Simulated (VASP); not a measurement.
Here is a VASP 6.6.1 calculation.

Contents of POSCAR:

```
TiSi12N16
1.0
    7.6633883300      0.0000000000      0.0000000000
   -3.8316941700      6.6366889800      0.0000000000
    0.0000000000      0.0000000000      5.8522780000
Si N Ti
12 16 1
Direct
    0.2297091600      0.8214449600      0.3750469800
    0.4072071400      0.2295008500      0.1288119000
    0.8206682000      0.5897461900      0.1285376500
    0.1770855700      0.4073931000      0.3760210000
    0.5904740600      0.7675580100      0.3757679600
    0.7679733800      0.1757161100      0.1295465100
    0.2297751400      0.8263745100      0.8792393800
    0.4015941100      0.2288984000      0.6240475800
    0.8260173700      0.5952355500      0.6238760800
    0.1716352700      0.4017524400      0.8806742100
    0.5964291000      0.7682632000      0.8805839000
    0.7680851900      0.1704626100      0.6253130800
    0.3325685300      0.6661347000      0.3784035000
    0.6651249700      0.3310291400      0.1261714300
    0.9679555100      0.6629689300      0.3721747600
    0.3014224400      0.9684795100      0.1311068000
    0.6621543600      0.6915885900      0.1321524800
    0.3353819600      0.3052541500      0.3725533100
    0.0297414600      0.3342374500      0.1324289000
    0.6961208000      0.0285637100      0.3733335600
    0.3325182200      0.6656297900      0.8765340400
    0.6653199100      0.3313784000      0.6280123600
    0.9650089800      0.6752102900      0.8794118700
    0.2899858000      0.9656919400      0.6239777100
    0.6752703800      0.7080512400      0.6250180200
    0.3223719400      0.2889140800      0.8794690000
    0.0327625100      0.3220686800      0.6251041500
    0.7075424900      0.0314145200      0.8807385100
   -0.0013644200     -0.0014131800     -0.2477457500
```

File INCAR.step1:

```
SYSTEM = TiSi12N16
  ALGO = Normal
  EDIFF = 1E-5
  ENCUT = 520
  GGA = PE
  GGA_COMPAT = .FALSE.
  ISIF = 2
  ISMEAR = -1
  ISYM = -1
  LASPH = .TRUE.
  LREAL = Auto
  LWAVE = .TRUE.
  NBANDS = 90
  NELM = 120
  PREC = Accurate
  SIGMA = 0.01
```

Contents of INCAR.step2:

```
SYSTEM = TiSi12N16
  ALGO = Normal
  EDIFF = 1E-6
  ENCUT = 520
  GGA = PE
  GGA_COMPAT = .FALSE.
  HFSCREEN = 0.2079
  ISIF = 2
  ISMEAR = -1
  ISTART = 1
  ISYM = -1
  LASPH = .TRUE.
  LCHARG = .TRUE.
  LELF = .TRUE.
  LHFCALC = .TRUE.
  LREAL = Auto
  LVHAR = .TRUE.
  LWAVE = .FALSE.
  NBANDS = 90
  NELM = 120
  PREC = Accurate
  PRECFOCK = Fast
  SIGMA = 0.01
```

The input KPOINTS:

```
explicit points
1
Reciprocal
  0.25000000   0.25000000   0.25000000 1
```

Potentials or basis: VASP PAW PBE potentials, release 64 (Si, N, Ti_sv).

Run with:

```sh
$ cat potpaw_PBE.64/Si/POTCAR potpaw_PBE.64/N/POTCAR potpaw_PBE.64/Ti_sv/POTCAR > POTCAR
$ cp INCAR.step1 INCAR
$ mpirun -np 1 vasp_std > vasp.out
$ cp INCAR.step2 INCAR
$ mpirun -np 1 vasp_std > vasp.out
```

(1) Estimate the pressure.

(2) What does it give for the largest force?

## Answers

(1) -4.4 GPa.

(2) 0.073 eV/Å.

Caveat: the PAW data sets were made with another functional, which shifts forces and pressure a little.

Time and hardware: the HSE06 single point behind this (29 atoms in its input) needed 3 min on one MPI rank of Intel Xeon 6975P-C (Granite Rapids). The host was shared with other jobs.
